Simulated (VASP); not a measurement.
# LuAl3N4 (Pm-3m) in VASP: a series of runs

LuAl3N4 is run at these levels: PBE; tasks: relaxation of cell and atoms, single point.

Everything below comes from runs of VASP 6.6.1. Logs are shortened: lines on timing, memory, paths and dates and some standing lists are left out, and cuts for length are marked.

## 1. The cell of the first run

It takes space group Pm-3m (No. 221, cubic). Conventional cell: a = 4.575 Å, b = 4.575 Å, c = 4.575 Å, α = 90.00°, β = 90.00°, γ = 90.00°. Lu (site symmetry m-3m) has 6 N at 2.29 Å within 3.0 Å. Al (site symmetry 4/mmm) has 6 N at 2.29 Å within 3.0 Å. N (site symmetry 4/mmm) has 2 Lu at 2.29 Å and 4 Al at 2.29 Å within 3.0 Å. N (site symmetry m-3m) has 6 Al at 2.29 Å within 3.0 Å.

## 2. Relaxation of cell and atoms, PBE

Contents of INCAR:

```
SYSTEM = LuAl3N4
ALGO     = Normal         ! electronic algorithm
EDIFF    = 1E-7           ! SCF threshold, eV
EDIFFG   = -0.08          ! ionic threshold
ENCUT    = 600            ! plane-wave cutoff, eV
GGA      = PE             ! functional
GGA_COMPAT= .FALSE.      
IBRION   = 2              ! ionic algorithm
ISIF     = 3              ! what is computed and relaxed
ISMEAR   = 0              ! smearing method
LASPH    = .TRUE.         ! aspherical terms in the spheres
LCHARG   = .FALSE.        ! write CHGCAR
LREAL    = .FALSE.        ! projectors in reciprocal space
LWAVE    = .FALSE.        ! write WAVECAR
NELM     = 120            ! most SCF steps
NELMIN   = 4            
NSW      = 36             ! ionic steps
PREC     = Accurate       ! precision mode
SIGMA    = 0.15           ! smearing width, eV
```

Contents of KPOINTS:

```
k-points
0
G
  3 3 3
  0 0 0
```

Contents of POSCAR:

```
LuAl3N4
1.0
    4.5750380700      0.0000000000      0.0000000000
    0.0000000000      4.5750380700      0.0000000000
    0.0000000000      0.0000000000      4.5750380700
Lu Al N
1 3 4
Direct
    0.0000000000      0.0000000000      0.0000000000
    0.5000000000      0.0000000000      0.5000000000
    0.5000000000      0.5000000000      0.0000000000
    0.0000000000      0.5000000000      0.5000000000
    0.5000000000      0.0000000000      0.0000000000
    0.5000000000      0.5000000000      0.5000000000
    0.0000000000      0.5000000000      0.0000000000
    0.0000000000      0.0000000000      0.5000000000
```

Potentials or basis: VASP PAW PBE potentials, release 64 (Lu, Al, N).

Launch:

```console
> cat potpaw_PBE.64/Lu/POTCAR potpaw_PBE.64/Al/POTCAR potpaw_PBE.64/N/POTCAR > POTCAR
> mpirun -np 1 vasp_std > vasp.out
```

OUTCAR:

```text
SYSTEM = LuAl3N4
   EDIFF = 1E-7
   EDIFFG = -0.08
   ENCUT = 600
   GGA = PE
   IBRION = 2
   ISIF = 3
   ISMEAR = 0
   LASPH = .TRUE.
   LREAL = .FALSE.
   NELM = 120
   NELMIN = 4
   NSW = 36
   PREC = Accurate

 ion  position               nearest neighbor table
   1  0.000  0.000  0.000-   5 2.29   7 2.29   8 2.29   8 2.29   7 2.29   5 2.29   2 3.24   4 3.24
                             2 3.24   3 3.24   4 3.24   3 3.24   4 3.24   2 3.24   3 3.24   4 3.24
   2  0.500  0.000  0.500-   5 2.29   6 2.29   8 2.29   5 2.29   6 2.29   8 2.29   1 3.24   3 3.24
                             1 3.24   3 3.24   4 3.24   3 3.24   3 3.24   1 3.24   4 3.24   4 3.24
   3  0.500  0.500  0.000-   5 2.29   6 2.29   7 2.29   6 2.29   5 2.29   7 2.29   2 3.24   4 3.24
                             1 3.24   1 3.24   2 3.24   2 3.24   2 3.24   1 3.24   4 3.24   4 3.24
   4  0.000  0.500  0.500-   6 2.29   7 2.29   8 2.29   7 2.29   8 2.29   6 2.29   1 3.24   3 3.24
                             1 3.24   1 3.24   2 3.24   2 3.24   1 3.24   2 3.24   3 3.24   3 3.24
   5  0.500  0.000  0.000-   1 2.29   2 2.29   3 2.29   2 2.29   3 2.29   1 2.29
   6  0.500  0.500  0.500-   2 2.29   3 2.29   4 2.29   3 2.29   2 2.29   4 2.29
   7  0.000  0.500  0.000-   1 2.29   3 2.29   4 2.29   4 2.29   1 2.29   3 2.29
   8  0.000  0.000  0.500-   1 2.29   2 2.29   4 2.29   1 2.29   4 2.29   2 2.29

  LATTYP: Found a simple cubic cell.
 ALAT       =     4.5750380700

  Lattice vectors:

 A1 = (   4.5750380700,   0.0000000000,   0.0000000000)
 A2 = (   0.0000000000,   4.5750380700,   0.0000000000)
 A3 = (   0.0000000000,   0.0000000000,   4.5750380700)

Analysis of symmetry for initial positions (statically):
=====================================================================
 Subroutine PRICEL returns:
 Original cell was already a primitive cell.

 Routine SETGRP: Setting up the symmetry group for a
 simple cubic supercell.

 Subroutine GETGRP returns: Found 48 space group operations
 (whereof 48 operations were pure point group operations)
 out of a pool of 48 trial point group operations.

The static configuration has the point symmetry O_h .

Analysis of symmetry for dynamics (positions and initial velocities):
=====================================================================
 Subroutine PRICEL returns:
 Original cell was already a primitive cell.

 Routine SETGRP: Setting up the symmetry group for a
 simple cubic supercell.

 Subroutine GETGRP returns: Found 48 space group operations
 (whereof 48 operations were pure point group operations)
 out of a pool of 48 trial point group operations.

The dynamic configuration has the point symmetry O_h .

 Subroutine INISYM returns: Found 48 space group operations
 (whereof 48 operations are pure point group operations),
 and found     1 'primitive' translations

----------------------------------------------------------------------------------------

                                     Primitive cell

  volume of cell :      95.7600

  direct lattice vectors                    reciprocal lattice vectors
     4.575038070  0.000000000  0.000000000     0.218577416  0.000000000  0.000000000
     0.000000000  4.575038070  0.000000000     0.000000000  0.218577416  0.000000000
     0.000000000  0.000000000  4.575038070     0.000000000  0.000000000  0.218577416

  length of vectors
     4.575038070  4.575038070  4.575038070     0.218577416  0.218577416  0.218577416

  position of ions in fractional coordinates (direct lattice)
     0.000000000  0.000000000  0.000000000
     0.500000000  0.000000000  0.500000000
     0.500000000  0.500000000  0.000000000
     0.000000000  0.500000000  0.500000000
     0.500000000  0.000000000  0.000000000
     0.500000000  0.500000000  0.500000000
     0.000000000  0.500000000  0.000000000
     0.000000000  0.000000000  0.500000000

  ion indices of the primitive-cell ions
   primitive index   ion index
                 1           1
                 2           2
                 3           3
                 4           4
                 5           5
                 6           6
                 7           7
                 8           8

----------------------------------------------------------------------------------------

 KPOINTS: k-points

Automatic generation of k-mesh.
 Grid dimensions read from file:
 generate k-points for:    3    3    3

 Generating k-lattice:

  Cartesian coordinates                     Fractional coordinates (reciprocal lattice)
     0.072859139  0.000000000  0.000000000     0.333333333  0.000000000  0.000000000
     0.000000000  0.072859139  0.000000000     0.000000000  0.333333333  0.000000000
     0.000000000  0.000000000  0.072859139     0.000000000  0.000000000  0.333333333

  Length of vectors
     0.072859139  0.072859139  0.072859139

  Shift w.r.t. Gamma in fractional coordinates (k-lattice)
     0.000000000  0.000000000  0.000000000

 Subroutine IBZKPT returns following result:
 ===========================================

 Found      4 irreducible k-points:

 Following reciprocal coordinates:
            Coordinates               Weight
  0.000000  0.000000  0.000000      1.000000
  0.333333  0.000000  0.000000      6.000000
  0.333333  0.333333  0.000000     12.000000
  0.333333  0.333333  0.333333      8.000000
   k-points           NKPTS =      4   k-points in BZ     NKDIM =      4   number of bands    NBANDS=     32
   number of dos      NEDOS =    301   number of ions     NIONS =      8
   total plane-waves  NPLWV =  64000
   dimension x,y,z NGX =    40 NGY =   40 NGZ =   40
   dimension x,y,z NGXF=    80 NGYF=   80 NGZF=   80
   ions per type =               1   3   4
   NGX,Y,Z   is equivalent  to a cutoff of  14.54, 14.54, 14.54 a.u.
   NGXF,Y,Z  is equivalent  to a cutoff of  29.07, 29.07, 29.07 a.u.
 SYSTEM =  LuAl3N4
   PREC   = accura    normal or accurate (medium, high low for compatibility)
   ISTART =      0    job   : 0-new  1-cont  2-samecut
   ICHARG =      2    charge: 1-file 2-atom 10-const
   ISPIN  =      1    spin polarized calculation?
   LNONCOLLINEAR =      F non collinear calculations
   LSORBIT =      F    spin-orbit coupling
   LASPH  =      T    aspherical Exc in radial PAW
   ENCUT  =  600.0 eV  44.10 Ry    6.64 a.u.   9.14  9.14  9.14*2*pi/ulx,y,z
   NELM   =    120;   NELMIN=  4; NELMDL= -5     # of ELM steps
   EDIFF  = 0.1E-06   stopping-criterion for ELM
   LREAL  =      F    real-space projection
   EDIFFG = -.8E-01   stopping-criterion for IOM
   NSW    =     36    number of steps for IOM
   IBRION =      2    ionic relax: 0-MD 1-quasi-New 2-CG
   NFREE  =      1    steps in history (QN), initial steepest desc. (CG)
   ISIF   =      3    stress and relaxation
   ISYM   =      2    0-nonsym 1-usesym 2-fastsym
   POTIM  = 0.5000    time-step for ionic-motion
   TEBEG  =    0.0;   TEEND  =   0.0 temperature during run
   PSTRESS=    0.0 pullay stress
   NELECT =      54.0000    total number of electrons
   NUPDOWN=      -1.0000    fix difference up-down
   EMIN   =  10.00;   EMAX   =-10.00  energy-range for DOS
   EFERMI =   0.00;   METHOD = LEGACY
   ISMEAR =     0;   SIGMA  =   0.15  broadening in eV -4-tet -1-fermi 0-gaus
   EFERMI_NEDOS =   21; number of points for ismear=-14 and -15
   IALGO  =     38    algorithm
   IMIX   =      4    mixing-type and parameters
     AMIX     =   0.40;   BMIX     =  1.00
     AMIX_MAG =   1.60;   BMIX_MAG =  1.00
  volume/ion in A,a.u.               =      11.97        80.78
  Fermi-wavevector in a.u.,A,eV,Ry     =   1.352523  2.555898 24.889394  1.829319
  Thomas-Fermi vector in A             =   2.479855
   LORBIT       =      0    0 simple, 1 ext, 2 COOP (PROOUT), +10 PAW based schemes
   GGA     = PE    functional components
   LHFCALC =     F    Hartree Fock is set to
   AEXX    =    0.0000 exact exchange contribution
   IVDW    =     0    specifies the selected vdW correction
   LEPSILON=     F    determine dielectric tensor
   LRPA    =     F    only Hartree local field effects (RPA)
 conjugate gradient relaxation of ions
 non-spin polarized calculation
 Gauss-broadening in eV      SIGMA  =   0.15
  energy-cutoff  :      600.00
  volume of cell :       95.76
 maximum number of plane-waves:      3217
 NGX is ok and might be reduce to    40

--------------------------------------- Ionic step        1  -------------------------------------------

 number of electron      54.0000010 magnetization

 Free energy of the ion-electron system (eV)
  ---------------------------------------------------
  ext. energy  EPLUGINS =         0.00000000
  ---------------------------------------------------
  free energy    TOTEN  =       -55.87215377 eV

  energy without entropy =      -55.87108209  energy(sigma->0) =      -55.87161793

------------------------ aborting loop because EDIFF is reached ----------------------------------------

  FORCE on cell =-STRESS in cart. coord.  units (eV):
  Direction    XX          YY          ZZ          XY          YZ          ZX
  --------------------------------------------------------------------------------------
  -------------------------------------------------------------------------------------
  Total      -14.5581292    -14.5581292    -14.5581292      0.0000000     -0.0000000     -0.0000000
  in kB     -243.5746090   -243.5746090   -243.5746090      0.0000000     -0.0000000     -0.0000000
  external PRESSURE =    -243.5746090 kB  Pullay stress =       0.0000000 kB
[... 27 lines left out ...]
  energy  without entropy=      -55.8710820873  energy(sigma->0) =      -55.87161793

--------------------------------------- Ionic step        2  -------------------------------------------

 number of electron      54.0000006 magnetization

 E-fermi :  10.1628     XC(G=0): -12.6312

 val. band max:        9.4217944794   @ k =   0.0000   0.0000   0.0000
 cond. band min:      10.8382895971   @ k =   0.0000   0.0000   0.0000
 fundamental gap:      1.4164951177
 Fermi energy:        10.1628254274

 k-point     1 :       0.0000    0.0000    0.0000
  band No.  band energies     occupation
      1     -44.4801      2.00000
      2     -15.7621      2.00000
      3     -15.7621      2.00000
      4     -15.7621      2.00000
      5      -8.4442      2.00000
      6      -5.5627      2.00000
[... 168 lines left out ...]
  energy  without entropy=      -56.4168905834  energy(sigma->0) =      -56.41689058

--------------------------------------- Ionic step        3  -------------------------------------------

 number of electron      54.0000009 magnetization

 Free energy of the ion-electron system (eV)
  ---------------------------------------------------
  ext. energy  EPLUGINS =         0.00000000
  ---------------------------------------------------
  free energy    TOTEN  =       -57.14329487 eV

  energy without entropy =      -57.14329487  energy(sigma->0) =      -57.14329487

 E-fermi :   8.5693     XC(G=0): -12.0613

 val. band max:        7.8850239370   @ k =   0.0000   0.0000   0.0000
 cond. band min:       9.3103022617   @ k =   0.0000   0.0000   0.0000
 fundamental gap:      1.4252783247
 Fermi energy:         8.5693405953

 k-point     1 :       0.0000    0.0000    0.0000
  band No.  band energies     occupation
      1     -45.9505      2.00000
      2     -17.0368      2.00000
      3     -17.0368      2.00000
      4     -17.0368      2.00000
      5      -8.7857      2.00000
      6      -6.2467      2.00000
[... 164 lines left out ...]
  FREE ENERGIE OF THE ION-ELECTRON SYSTEM (eV)
  ---------------------------------------------------
  free  energy   TOTEN  =       -57.1432948680 eV

  energy  without entropy=      -57.1432948680  energy(sigma->0) =      -57.14329487

 reached required accuracy - stopping structural energy minimisation
```

It took 3.1 min on 1 thread of Intel Xeon 8481C, shared host; peak memory 0.26 GiB.

What came out:

- Free energy: -57.1433 eV
- Relaxed volume: 10.18 Å³/atom
- Relaxed cell: a = 4.335 Å, b = 4.335 Å, c = 4.335 Å, α = 90.00°, β = 90.00°, γ = 90.00°
- Space group after relaxing (to 0.1 Å): Pm-3m (No. 221)
- Energy gained by relaxing: 158.9 meV/atom
- Ionic steps: 3
- Pressure after relaxing: -0.4 GPa
- Band gap on the k mesh: 1.43 eV

The path:
| step | energy change (eV) | largest force (eV/Å) | pressure (GPa) | volume (Å³) |
| --- | --- | --- | --- | --- |
| 1 | 0.0000 | 0.0000 | -24.36 | 95.76 |
| 2 | -0.5447 | 0.0000 | 29.82 | 72.69 |
| 3 | -1.2711 | 0.0000 | -0.44 | 81.45 |

Final structure:
```yaml
crystal:
  lattice:
    - [4.33481, 0.00000, 0.00000]
    - [0.00000, 4.33481, 0.00000]
    - [0.00000, 0.00000, 4.33481]
  atoms:
    - { symbol: Lu, position: [0.00000, 0.00000, 0.00000] }
    - { symbol: Al, position: [0.50000, 0.00000, 0.50000] }
    - { symbol: Al, position: [0.50000, 0.50000, 0.00000] }
    - { symbol: Al, position: [0.00000, 0.50000, 0.50000] }
    - { symbol: N, position: [0.50000, 0.00000, 0.00000] }
    - { symbol: N, position: [0.50000, 0.50000, 0.50000] }
    - { symbol: N, position: [0.00000, 0.50000, 0.00000] }
    - { symbol: N, position: [0.00000, 0.00000, 0.50000] }
```

Levels at points of the mesh, in eV from the valence-band top:
```
           k point  band 24  band 25  band 26  band 27  band 28  band 29  band 30  band 31
(0.00, 0.00, 0.00)    -2.11     0.00     0.00     0.00     1.43     1.43     2.02     2.02
```

Caveat: the k points lie up to 0.48 Å⁻¹ apart in the final cell; spin-orbit coupling is left out, which moves the levels of the heavy elements.

(Part 1 of 2 ends here.)
